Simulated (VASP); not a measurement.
Input of a VASP 6.6.1 run:

Contents of INCAR:

```
SYSTEM = Ta
PREC = Accurate
ENCUT = 520
EDIFF = 1E-7
ISMEAR = -1
SIGMA = 0.03
LREAL = .False.
LASPH = .True.
NELM = 80
ALGO = Normal
ISIF = 2
LWAVE = .False.
LCHARG = .False.
GGA = PE
NBANDS = 12
```

File KPOINTS:

```
regular mesh
0
Gamma
  13 13 13
  0 0 0
```

File POSCAR:

```
Ta
1.0
    2.7046704528      0.0000000000      0.0000000000
    0.0000000000      2.7046704528      0.0000000000
    0.0000000000      0.0000000000      2.7046704528
Ta
1
Direct
    0.0000000000      0.0000000000      0.0000000000
```

Potentials or basis: VASP PAW PBE potentials, release 64 (Ta_pv).

The run is started by

```sh
$ cat potpaw_PBE.64/Ta_pv/POTCAR > POTCAR
$ mpirun -np 1 vasp_std > vasp.out
```

Problem. What does it give for the pressure?

Solution. 6.5 GPa.

Cost: the PBE single point behind this took 7.8 s of wall time on one MPI rank of Intel Xeon Platinum 8488C (Sapphire Rapids). The host was shared, so the time is rough.
